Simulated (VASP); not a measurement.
Set up this calculation in VASP 6.6.1, as the native input.

- Task: single point
- Functional: LDA
- Potentials or basis: VASP PAW LDA potentials, release 64 (Se)
- Cutoff: 520 eV
- k mesh: 16 × 16 × 16
- Occupations: gaussian, width 0.15 eV
- Spin: no spin polarisation
- Dipole correction: no
- Further INCAR settings: ALGO = Normal; EDIFF = 1e-06; NBANDS = 9

The structure of Se lies in POSCAR:

```
Se
1.0
    2.8948799106      0.0000000000      0.0000000000
    0.0000000000      2.8948799106      0.0000000000
    0.0000000000      0.0000000000      2.8527214653
Se
1
Direct
    0.0000000000      0.0000000000      0.0000000000
```

This isn't the form of Se at room conditions, which is trigonal, of chains.

This cell differs from its parent crystal: strain +0.030 along x and y, +0.015 along z.

The input as run:

INCAR

```
SYSTEM = Se
PREC     = Accurate       ! precision mode
ENCUT    = 520            ! plane-wave cutoff, eV
EDIFF    = 1E-6           ! SCF threshold, eV
ISMEAR   = 0              ! smearing method
SIGMA    = 0.15           ! smearing width, eV
LREAL    = .FALSE.        ! projectors in reciprocal space
LASPH    = .TRUE.         ! aspherical terms in the spheres
NELM     = 60             ! most SCF steps
ALGO     = Normal         ! electronic algorithm
ISIF     = 2              ! what is computed and relaxed
LWAVE    = .FALSE.        ! write WAVECAR
LCHARG   = .FALSE.        ! write CHGCAR
NBANDS   = 9              ! bands
```

KPOINTS

```
Automatic mesh
0
G
  16 16 16
  0 0 0
```

Potentials or basis: VASP PAW LDA potentials, release 64 (Se).

Command:

```sh
$ cat potpaw_LDA.64/Se/POTCAR > POTCAR
$ mpirun -np 1 vasp_std > vasp.out
```

It gave:

| Quantity | Value |
| --- | --- |
| Pressure | -7.7 GPa |
| Band gap on the k mesh | zero (bands 3 and 4 overlap by 5.53 eV) |

Caveat: the cell differs from its parent crystal (strain +0.030 along x and y, +0.015 along z); the cell stands under tension.

Wall time 26 s on 1 thread of Intel Xeon 8481C, on a shared host, peak memory 0.19 GiB.
